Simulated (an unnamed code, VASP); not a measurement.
**One calculation of TiNi, two programs**

```
CELL_PARAMETERS angstrom
2.92631 0.00000 0.00000
0.00000 2.92631 0.00000
0.00000 0.00000 2.92631
ATOMIC_POSITIONS crystal
Ti 0.50000 0.50000 0.50000
Ni 0.00000 0.00000 0.00000
```

Change from the starting cell: equal strain along all axes, cell held, atoms relaxed: -1.5 %.

Alike in both runs: task single point; functional PBEsol; k mesh 18 × 18 × 18; occupations gaussian, width 0.1 eV; no spin polarisation.

```csv
,VASP,unnamed code
version,VASP 6.6.1,unnamed code
potentials or method,"VASP PAW PBE potentials, release 64 (Ti_sv, Ni), cutoff 520 eV","scalar-relativistic, plane waves, PAW"
valence electrons in the cell,22,30
```

|  | VASP | unnamed code | unnamed code less VASP |
| --- | --- | --- | --- |
| gap on the k mesh at the Fermi level (eV) | none | none | - |
| pressure (GPa) | 8.3 | 8.6 | +0.31 |

VASP's potentials were made for PBE, not for PBEsol. A gap of «none» marks a metal or a gap that the smearing closes. VASP's potentials hold 22 valence electrons a cell and the unnamed code's 30, so a difference there can come from the potentials and not from the codes.

How long it took:

- unnamed code: 2.6 s of wall time on 1 thread of an Intel Xeon 6975P-C (Granite Rapids), started by `dft run input.yaml --threads 1 --pin off --max-ram 2560MiB --backend cpu --events-out ev --progress --plain --runs-dir out`.

Each time is that of a single run on a shared host, so it is rough. A time includes anything else that the run computed. The unnamed code was a development build. These times show the scale of the cost.
